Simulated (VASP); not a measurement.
Write the native input for VASP 6.6.1 that does the following.

```yaml
Task: single point
Functional: PBE
Dispersion: D3(BJ)
Potentials_or_basis: VASP PAW PBE potentials, release 64 (B, N, H)
Cutoff: 520 eV
k_mesh: 12 × 12 × 1
Occupations: gaussian, width 0.05 eV
Spin: collinear spin
Starting_moments: "[0.0, 0.0, 0.0, 0.0, 0.0, 0.0, 1.0] μB"
Dipole_correction: yes
Further_INCAR_settings: ALGO = Normal; EDIFF = 1e-06; NBANDS = 26
```

The structure of B3HN3 lies in POSCAR:

```
B3HN3
1.0
    2.5061138137      0.0000000000      0.0000000000
   -1.2530569069      2.1703582275      0.0000000000
    0.0000000000      0.0000000000     25.5926876598
B N H
3 3 1
Direct
    0.6666666667      0.3333333333      0.3321261179
    0.3333333333      0.6666666667      0.4606974094
    0.0000000000      0.0000000000      0.6003853804
    0.3333333333      0.6666666667      0.3322402185
    0.0000000000      0.0000000000      0.4514770751
    0.6666666667      0.3333333333      0.6007312732
    0.3333333333      0.6666666667      0.5102082395
```

These files were run (other wordings do the same):

INCAR

```
SYSTEM = B3HN3
PREC     = Accurate       ! precision mode
ENCUT    = 520            ! plane-wave cutoff, eV
EDIFF    = 1E-6           ! SCF threshold, eV
ISMEAR   = 0              ! smearing method
SIGMA    = 0.05           ! smearing width, eV
LREAL    = .False.        ! projectors in reciprocal space
LASPH    = .True.         ! aspherical terms in the spheres
NELM     = 150            ! most SCF steps
ALGO     = Normal         ! electronic algorithm
ISIF     = 2              ! what is computed and relaxed
LWAVE    = .False.        ! write WAVECAR
LCHARG   = .False.        ! write CHGCAR
ISPIN    = 2              ! spin polarisation
MAGMOM   = 0 0 0 0 0 0 1  ! initial moments
LORBIT   = 11             ! projections on sites
LDIPOL   = .True.       
IDIPOL   = 3            
DIPOL    = 0.5 0.5 0.470
GGA      = PE             ! functional
IVDW     = 12             ! dispersion correction
NBANDS   = 26             ! bands
```

KPOINTS

```
Automatic mesh
0
Gamma
  12 12 1
  0 0 0
```

Potentials or basis: VASP PAW PBE potentials, release 64 (B, N, H).

The run is started by

```bash
$ cat potpaw_PBE.64/B/POTCAR potpaw_PBE.64/N/POTCAR potpaw_PBE.64/H/POTCAR > POTCAR
$ mpirun -np 1 vasp_std > vasp.out
```

It gave:

```yaml
Largest_force: 0.205 eV/Å
Net_moment: 0.51 μB per cell
Site_moments: B -0.00, -0.01, +0.00; N +0.00, +0.23, +0.01; H +0.09 μB
Valence_electrons_inside_the_program's_atomic_spheres: B 2.17, 2.27 (each value once); N 4.02, 3.94 (each value once); H 0.56
Dispersion_energy_per_atom: -0.113 eV
```

Caveat: a moment this small can come from the mesh or the smearing.

It took 4.5 min on 1 thread of Oxide Virtual Turin-like Processor (shared host), peak memory 0.33 GiB.
